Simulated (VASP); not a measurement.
Here is a VASP 6.6.1 calculation.

The input INCAR:

```
SYSTEM = ZrHCl4
PREC     = Accurate       ! precision mode
ENCUT    = 520            ! plane-wave cutoff, eV
EDIFF    = 1E-7           ! SCF threshold, eV
ISMEAR   = 0              ! smearing method
SIGMA    = 0.1            ! smearing width, eV
LREAL    = .False.        ! projectors in reciprocal space
LASPH    = .True.         ! aspherical terms in the spheres
NELM     = 60             ! most SCF steps
ALGO     = Normal         ! electronic algorithm
ISIF     = 2              ! what is computed and relaxed
LWAVE    = .False.        ! write WAVECAR
LCHARG   = .True.         ! write CHGCAR
GGA      = PE             ! functional
LELF     = .True.         ! ELF
LVHAR    = .True.       
NBANDS   = 30             ! bands
```

Contents of KPOINTS:

```
regular mesh
0
Gamma
  4 4 4
  0 0 0
```

The input POSCAR:

```
ZrHCl4
1.0
    4.3673932272      0.0000000000      0.0000000000
    0.0000000000      4.3673932272      0.0000000000
    0.0000000000      0.0000000000      6.5109108541
Zr H Cl
1 1 4
Direct
    0.0000000000      0.0000000000      0.0000000000
    0.5000000000      0.5000000000      0.5000000000
    0.5000000000      0.0000000000      0.7668091453
    0.0000000000      0.5000000000      0.2331908547
    0.5000000000      0.0000000000      0.2331908547
    0.0000000000      0.5000000000      0.7668091453
```

Potentials or basis: VASP PAW PBE potentials, release 64 (Zr_sv, H, Cl).

Command:

```console
$ cat potpaw_PBE.64/Zr_sv/POTCAR potpaw_PBE.64/H/POTCAR potpaw_PBE.64/Cl/POTCAR > POTCAR
$ mpirun -np 1 vasp_std > vasp.out
```

(1) Estimate the pressure.

(2) Predict the largest force.

(3) Predict the band gap on the k mesh.

Answers

(1) -0.1 GPa.

(2) 0.012 eV/Å.

(3) zero (an odd number of electrons rules out a gap without spin polarisation).

Caveat: an odd number of electrons without spin polarisation forces a metal; a magnetic or distorted state may lie lower.

The PBE single point behind this (6 atoms in its input) took 61 s on one MPI rank of Intel Xeon Platinum 8259CL (Skylake/Cascade Lake). The host was shared, so the time is rough.
